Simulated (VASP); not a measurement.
# CaO (Immm) in VASP: notebook, part 2 of 2

VASP 6.6.1. The steps go on from the part before.

**5. Single point, r2SCAN (strain +0.0050 x Voigt [0, 0, 0, 0, 0, 1])**

Input file POSCAR:

```
CaO
1.0
    0.0061225000      2.4490000000      2.4490000000
    2.4490000000      0.0061225000      2.4490000000
    2.4551225000      2.4551225000      0.0000000000
Ca O
1 1
Direct
    0.0000000000      0.0000000000      0.0000000000
    0.5000000000      0.5000000000      0.5000000000
```

Input file INCAR.step1:

```
  PREC = Accurate
  ENCUT = 520
  ISMEAR = 0
  SIGMA = 0.05
  LREAL = False
  LASPH = True
  NELM = 60
  NBANDS = 15
  GGA = PE
  ALGO = Normal
  EDIFF = 1E-4
  LWAVE = True
  LCHARG = False
```

Input file INCAR.step2:

```
  PREC = Accurate
  ENCUT = 520
  EDIFF = 1E-7
  ISMEAR = 0
  SIGMA = 0.05
  LREAL = False
  LASPH = True
  NELM = 60
  ALGO = Normal
  ISIF = 2
  LWAVE = False
  LCHARG = False
  METAGGA = R2SCAN
  LMIXTAU = True
  NBANDS = 15
  ISTART = 1
```

Input file KPOINTS:

```
regular mesh
0
Gamma
  8 8 8
```

Potentials or basis: VASP PAW PBE potentials, release 64 (Ca_sv, O).

Started as:

```bash
$ cat potpaw_PBE.64/Ca_sv/POTCAR potpaw_PBE.64/O/POTCAR > POTCAR
$ cp INCAR.step1 INCAR
$ mpirun -np 1 vasp_std > vasp.out
$ cp INCAR.step2 INCAR
$ mpirun -np 1 vasp_std > vasp.out
```

OUTCAR:

```text
PREC = Accurate
   ENCUT = 520
   EDIFF = 1E-7
   ISMEAR = 0
   LREAL = False
   LASPH = True
   NELM = 60
   ISIF = 2
   METAGGA = R2SCAN
   ISTART = 1

 ion  position               nearest neighbor table
   1  0.000  0.000  0.000-   2 2.45   2 2.45   2 2.45   2 2.45   2 2.45   2 2.45
   2  0.500  0.500  0.500-   1 2.45   1 2.45   1 2.45   1 2.45   1 2.45   1 2.45

  LATTYP: Found a body centered orthorhombic cell.
 ALAT       =     3.4547504917
 B/A-ratio  =     1.0050125313
 C/A-ratio  =     1.4177579573

  Lattice vectors:

 A1 = (   2.4490000000,   0.0061225000,  -2.4490000000)
 A2 = (  -2.4490000000,  -0.0061225000,  -2.4490000000)
 A3 = (   0.0061225000,   2.4490000000,   2.4490000000)

Analysis of symmetry for initial positions (statically):
=====================================================================
 Subroutine PRICEL returns:
 Original cell was already a primitive cell.

 Routine SETGRP: Setting up the symmetry group for a
 body centered orthorhombic supercell.

 Subroutine GETGRP returns: Found  8 space group operations
 (whereof  8 operations were pure point group operations)
 out of a pool of  8 trial point group operations.

The static configuration has the point symmetry D_2h.

Analysis of symmetry for dynamics (positions and initial velocities):
=====================================================================
 Subroutine PRICEL returns:
 Original cell was already a primitive cell.

 Routine SETGRP: Setting up the symmetry group for a
 body centered orthorhombic supercell.

 Subroutine GETGRP returns: Found  8 space group operations
 (whereof  8 operations were pure point group operations)
 out of a pool of  8 trial point group operations.

The dynamic configuration has the point symmetry D_2h.

 Subroutine INISYM returns: Found  8 space group operations
 (whereof  8 operations are pure point group operations),
 and found     1 'primitive' translations
[... 122 lines left out ...]
   AEXX    =    0.0000 exact exchange contribution
   IVDW    =     0    specifies the selected vdW correction
   LEPSILON=     F    determine dielectric tensor
   LRPA    =     F    only Hartree local field effects (RPA)
 non-spin polarized calculation
 Gauss-broadening in eV      SIGMA  =   0.05
  energy-cutoff  :      520.00
  volume of cell :       29.38
 maximum number of plane-waves:       817
 NGX is ok and might be reduce to    28

 number of electron      16.0000005 magnetization

 Free energy of the ion-electron system (eV)
  ---------------------------------------------------
  ext. energy  EPLUGINS =         0.00000000
  ---------------------------------------------------
  free energy    TOTEN  =       -19.42657135 eV

  energy without entropy =      -19.42657135  energy(sigma->0) =      -19.42657135

 E-fermi :   1.9317     XC(G=0): -10.7786

 val. band max:        1.7171355282   @ k =   0.0000   0.0000   0.0000
 cond. band min:       5.9034801968   @ k =   0.5000   0.5000   0.0000
 fundamental gap:      4.1863446686
 Fermi energy:         1.9317042969

 k-point     1 :       0.0000    0.0000    0.0000
  band No.  band energies     occupation
      1     -37.5950      2.00000
      2     -17.5224      2.00000
      3     -17.5220      2.00000
      4     -17.5216      2.00000
      5     -14.6576      2.00000
      6       1.7003      2.00000
      7       1.7086      2.00000
      8       1.7171      2.00000
      9       6.6734      0.00000
     10       8.3899      0.00000
     11       8.4137      0.00000
     12       8.4375      0.00000
     13       9.9134      0.00000
     14       9.9135      0.00000
[... 401 lines left out ...]
      2     -17.9534      2.00000
      3     -17.5755      2.00000
      4     -17.5621      2.00000
      5     -14.1827      2.00000
      6       0.3394      2.00000
      7       1.2652      2.00000
      8       1.3607      2.00000
      9       7.7065      0.00000
     10       8.4064      0.00000
     11       9.5018      0.00000
     12       9.6062      0.00000
     13      10.5091      0.00000
     14      11.4517      0.00000
     15      18.3601      0.00000

 [... further k-points ...]

------------------------ aborting loop because EDIFF is reached ----------------------------------------

  FORCE on cell =-STRESS in cart. coord.  units (eV):
  Direction    XX          YY          ZZ          XY          YZ          ZX
  --------------------------------------------------------------------------------------
  -------------------------------------------------------------------------------------
  Total       -1.0425756     -1.0425756     -1.0429925     -0.0706901      0.0000000      0.0000000
  in kB      -56.8623096    -56.8623096    -56.8850492     -3.8554519      0.0000000      0.0000000
  external PRESSURE =     -56.8698895 kB  Pullay stress =       0.0000000 kB

 VOLUME and BASIS-vectors are now :
 -----------------------------------------------------------------------------
  energy-cutoff  :      520.00
  volume of cell :       29.38
      direct lattice vectors                 reciprocal lattice vectors
     0.006122500  2.449000000  2.449000000    -0.204676657  0.204676657  0.204164965
     2.449000000  0.006122500  2.449000000     0.204676657 -0.204676657  0.204164965
     2.455122500  2.455122500  0.000000000     0.203655826  0.203655826 -0.204164965

 POSITION                                       TOTAL-FORCE (eV/Angst)
 -----------------------------------------------------------------------------------
      0.00000      0.00000      0.00000        -0.000000      0.000000      0.000000
      2.45512      2.45512      2.44900         0.000000     -0.000000      0.000000
 -----------------------------------------------------------------------------------
    total drift:                                0.000000      0.000000      0.000000

  FREE ENERGIE OF THE ION-ELECTRON SYSTEM (eV)
  ---------------------------------------------------
  free  energy   TOTEN  =       -19.4265713522 eV

  energy  without entropy=      -19.4265713522  energy(sigma->0) =      -19.42657135
```

OUTCAR.step1:

```text
PREC = Accurate
   ENCUT = 520
   ISMEAR = 0
   LREAL = False
   LASPH = True
[... 656 lines left out ...]
      0.00000      0.00000      0.00000         0.000000     -0.000000      0.000000
      2.45512      2.45512      2.44900        -0.000000      0.000000      0.000000
 -----------------------------------------------------------------------------------
    total drift:                                0.000000      0.000000      0.000000

  FREE ENERGIE OF THE ION-ELECTRON SYSTEM (eV)
  ---------------------------------------------------
  free  energy   TOTEN  =       -12.7947307799 eV

  energy  without entropy=      -12.7947307799  energy(sigma->0) =      -12.79473078
```

OSZICAR.step1:

```text
N       E                     dE             d eps       ncg     rms          rms(c)
DAV:   1     0.124026100679E+03    0.12403E+03   -0.84220E+03  2858   0.109E+03
DAV:   2    -0.896017017614E+01   -0.13299E+03   -0.12329E+03  3529   0.286E+02
DAV:   3    -0.143539291140E+02   -0.53938E+01   -0.53569E+01  3382   0.594E+01
DAV:   4    -0.145052511679E+02   -0.15132E+00   -0.15123E+00  4110   0.894E+00
DAV:   5    -0.145068159331E+02   -0.15648E-02   -0.15647E-02  3279   0.788E-01    0.857E+00
DAV:   6    -0.128865860595E+02    0.16202E+01   -0.53703E+00  3146   0.219E+01    0.377E+00
DAV:   7    -0.127981652521E+02    0.88421E-01   -0.42770E-01  3074   0.661E+00    0.183E+00
DAV:   8    -0.127952639135E+02    0.29013E-02   -0.78185E-02  3627   0.303E+00    0.409E-01
DAV:   9    -0.127940425016E+02    0.12214E-02   -0.41750E-03  2955   0.533E-01    0.114E-01
DAV:  10    -0.127947566413E+02   -0.71414E-03   -0.79693E-04  3529   0.248E-01    0.514E-02
DAV:  11    -0.127947307799E+02    0.25861E-04   -0.38654E-05  2580   0.820E-02
   1 F= -.12794731E+02 E0= -.12794731E+02  d E =-.231333E-18
```

Run time: 3.7 min. Hardware: 1 thread of Intel Xeon 8481C, shared host; peak memory 0.19 GiB.

What came out:

| Property | Result |
| --- | --- |
| Free energy | -19.4266 eV |
| Pressure | -5.7 GPa |
| Band gap on the k mesh | 4.19 eV (least direct gap 4.57 eV) |

Caveat: the cell differs from its parent crystal (strain +0.0050 x Voigt [0, 0, 0, 0, 0, 1]); the cell stands under tension; the PAW data sets were made with another functional, which shifts forces and pressure a little.

**6. Single point, r2SCAN (strain +0.0175 x Voigt [0, 0, 0, 0, 0, 1])**

Input file POSCAR:

```
CaO
1.0
    0.0214287500      2.4490000000      2.4490000000
    2.4490000000      0.0214287500      2.4490000000
    2.4704287500      2.4704287500      0.0000000000
Ca O
1 1
Direct
    0.0000000000      0.0000000000      0.0000000000
    0.5000000000      0.5000000000      0.5000000000
```

Input file INCAR.step1:

```
SYSTEM = CaO
PREC = Accurate
ENCUT = 520
ISMEAR = 0
SIGMA = 0.05
LREAL = .False.
LASPH = .True.
NELM = 80
NBANDS = 15
GGA = PE
ALGO = Normal
EDIFF = 1E-4
LWAVE = .True.
LCHARG = .False.
```

Input file INCAR.step2:

```
SYSTEM = CaO
PREC = Accurate
ENCUT = 520
EDIFF = 1E-7
ISMEAR = 0
SIGMA = 0.05
LREAL = .False.
LASPH = .True.
NELM = 80
ALGO = Normal
ISIF = 2
LWAVE = .False.
LCHARG = .False.
METAGGA = R2SCAN
LMIXTAU = .True.
NBANDS = 15
ISTART = 1
```

Input file KPOINTS:

```
regular mesh
0
Gamma
  8 8 8
  0 0 0
```

Potentials or basis: VASP PAW PBE potentials, release 64 (Ca_sv, O).

Started as:

```bash
$ cat potpaw_PBE.64/Ca_sv/POTCAR potpaw_PBE.64/O/POTCAR > POTCAR
$ cp INCAR.step1 INCAR
$ mpirun -np 1 vasp_std > vasp.out
$ cp INCAR.step2 INCAR
$ mpirun -np 1 vasp_std > vasp.out
```

OUTCAR:

```text
SYSTEM = CaO
   PREC = Accurate
   ENCUT = 520
   EDIFF = 1E-7
   ISMEAR = 0
   LREAL = .False.
   LASPH = .True.
   NELM = 80
   ISIF = 2
   METAGGA = R2SCAN
   ISTART = 1

 ion  position               nearest neighbor table
   1  0.000  0.000  0.000-   2 2.45   2 2.45   2 2.45   2 2.45   2 2.45   2 2.45
   2  0.500  0.500  0.500-   1 2.45   1 2.45   1 2.45   1 2.45   1 2.45   1 2.45

  LATTYP: Found a body centered orthorhombic cell.
 ALAT       =     3.4331041854
 B/A-ratio  =     1.0176544767
 C/A-ratio  =     1.4266971625

  Lattice vectors:

 A1 = (   2.4490000000,   0.0214287500,  -2.4490000000)
 A2 = (  -2.4490000000,  -0.0214287500,  -2.4490000000)
 A3 = (   0.0214287500,   2.4490000000,   2.4490000000)

Analysis of symmetry for initial positions (statically):
=====================================================================
 Subroutine PRICEL returns:
 Original cell was already a primitive cell.

 Routine SETGRP: Setting up the symmetry group for a
 body centered orthorhombic supercell.

 Subroutine GETGRP returns: Found  8 space group operations
 (whereof  8 operations were pure point group operations)
 out of a pool of  8 trial point group operations.

The static configuration has the point symmetry D_2h.

Analysis of symmetry for dynamics (positions and initial velocities):
=====================================================================
 Subroutine PRICEL returns:
 Original cell was already a primitive cell.

 Routine SETGRP: Setting up the symmetry group for a
 body centered orthorhombic supercell.

 Subroutine GETGRP returns: Found  8 space group operations
 (whereof  8 operations were pure point group operations)
 out of a pool of  8 trial point group operations.

The dynamic configuration has the point symmetry D_2h.

 Subroutine INISYM returns: Found  8 space group operations
 (whereof  8 operations are pure point group operations),
 and found     1 'primitive' translations

----------------------------------------------------------------------------------------

[... 124 lines left out ...]
 Gauss-broadening in eV      SIGMA  =   0.05
  energy-cutoff  :      520.00
  volume of cell :       29.37
 maximum number of plane-waves:       809
 NGX is ok and might be reduce to    28

 number of electron      16.0000004 magnetization

 Free energy of the ion-electron system (eV)
  ---------------------------------------------------
  ext. energy  EPLUGINS =         0.00000000
  ---------------------------------------------------
  free energy    TOTEN  =       -19.42465802 eV

  energy without entropy =      -19.42465802  energy(sigma->0) =      -19.42465802

 E-fermi :   1.9331     XC(G=0): -10.7791

 val. band max:        1.7401524388   @ k =   0.0000   0.0000   0.0000
 cond. band min:       5.9028192456   @ k =   0.5000   0.5000   0.0000
 fundamental gap:      4.1626668068
 Fermi energy:         1.9330816977

 k-point     1 :       0.0000    0.0000    0.0000
  band No.  band energies     occupation
      1     -37.5956      2.00000
      2     -17.5238      2.00000
      3     -17.5225      2.00000
      4     -17.5210      2.00000
      5     -14.6568      2.00000
      6       1.6811      2.00000
      7       1.7093      2.00000
      8       1.7402      2.00000
      9       6.6713      0.00000
     10       8.3310      0.00000
     11       8.4136      0.00000
     12       8.4973      0.00000
     13       9.9151      0.00000
     14       9.9161      0.00000
[... 401 lines left out ...]
      2     -17.9573      2.00000
      3     -17.5771      2.00000
      4     -17.5596      2.00000
      5     -14.1826      2.00000
      6       0.3401      2.00000
      7       1.2560      2.00000
      8       1.3600      2.00000
      9       7.6999      0.00000
     10       8.4142      0.00000
     11       9.4889      0.00000
     12       9.6255      0.00000
     13      10.5113      0.00000
     14      11.4534      0.00000
     15      18.3912      0.00000

 [... further k-points ...]

------------------------ aborting loop because EDIFF is reached ----------------------------------------

  FORCE on cell =-STRESS in cart. coord.  units (eV):
  Direction    XX          YY          ZZ          XY          YZ          ZX
  --------------------------------------------------------------------------------------
  -------------------------------------------------------------------------------------
  Total       -1.0409943     -1.0409943     -1.0463418     -0.2475538      0.0000000      0.0000000
  in kB      -56.7800602    -56.7800602    -57.0717328    -13.5025903      0.0000000      0.0000000
  external PRESSURE =     -56.8772844 kB  Pullay stress =       0.0000000 kB

 VOLUME and BASIS-vectors are now :
 -----------------------------------------------------------------------------
  energy-cutoff  :      520.00
  volume of cell :       29.37
      direct lattice vectors                 reciprocal lattice vectors
     0.021428750  2.449000000  2.449000000    -0.205967178  0.205967178  0.204164965
     2.449000000  0.021428750  2.449000000     0.205967178 -0.205967178  0.204164965
     2.470428750  2.470428750  0.000000000     0.202394018  0.202394018 -0.204164965

 POSITION                                       TOTAL-FORCE (eV/Angst)
 -----------------------------------------------------------------------------------
      0.00000      0.00000      0.00000         0.000000     -0.000000      0.000000
      2.47043      2.47043      2.44900        -0.000000      0.000000      0.000000
 -----------------------------------------------------------------------------------
    total drift:                                0.000000      0.000000      0.000000

  FREE ENERGIE OF THE ION-ELECTRON SYSTEM (eV)
  ---------------------------------------------------
  free  energy   TOTEN  =       -19.4246580237 eV

  energy  without entropy=      -19.4246580237  energy(sigma->0) =      -19.42465802
```

Wall time 72 s (1 thread of Intel Xeon 8481C, shared host); peak memory 0.2 GiB.

What came out:

- Free energy: -19.4247 eV
- Pressure: -5.7 GPa
- Band gap on the k mesh: 4.16 eV (least direct gap 4.54 eV)

Levels at points of the mesh, in eV from the valence-band top:
| k point | band 5 | band 6 | band 7 | band 8 | band 9 | band 10 | band 11 | band 12 |
| --- | --- | --- | --- | --- | --- | --- | --- | --- |
| (0.00, 0.00, 0.00) | -16.40 | -0.06 | -0.03 | 0.00 | 4.93 | 6.59 | 6.67 | 6.76 |
| (0.50, 0.00, 0.00) | -15.36 | -2.50 | -1.18 | -1.12 | 7.41 | 8.68 | 8.73 | 8.79 |
| (0.50, 0.50, 0.00) | -16.18 | -1.34 | -0.46 | -0.37 | 4.16 | 8.31 | 9.27 | 9.80 |
| (0.00, 0.00, 0.50) | -15.35 | -2.51 | -1.12 | -1.06 | 7.37 | 8.62 | 8.72 | 8.74 |
| (0.50, 0.00, 0.50) | -16.18 | -1.34 | -0.41 | -0.41 | 4.16 | 8.31 | 9.27 | 9.81 |

Caveat: the cell differs from its parent crystal (strain +0.0175 x Voigt [0, 0, 0, 0, 0, 1]); the cell stands under tension; the PAW data sets were made with another functional, which shifts forces and pressure a little.

**7. Overview**

```tsv
cell	gap on the mesh (eV)	pressure (GPa)
a = 3.463, b = 3.463, c = 3.489 Å, angles 59.8, 59.8, 59.5°, 2 atoms	4.17	-5.7
a = 3.463, b = 3.463, c = 3.476 Å, angles 59.9, 59.9, 59.8°, 2 atoms	4.18	-5.7
a = 3.463, b = 3.463, c = 3.485 Å, angles 59.8, 59.8, 59.6°, 2 atoms	4.17	-5.7
a = 3.463, b = 3.463, c = 3.472 Å, angles 59.9, 59.9, 59.8°, 2 atoms	4.19	-5.7
a = 3.463, b = 3.463, c = 3.494 Å, angles 59.7, 59.7, 59.4°, 2 atoms	4.16	-5.7
```

Alike in all rows: task single point; level r2SCAN; potentials or basis VASP PAW PBE potentials, release 64 (Ca_sv, O); no spin polarisation; k mesh 8 × 8 × 8; cutoff (eV) 520; smearing gaussian 0.05 eV.

Caveats: the cell stands under tension; the PAW data sets were made with another functional, which shifts forces and pressure a little.

Absolute energies hang on the potentials; compare differences alone.
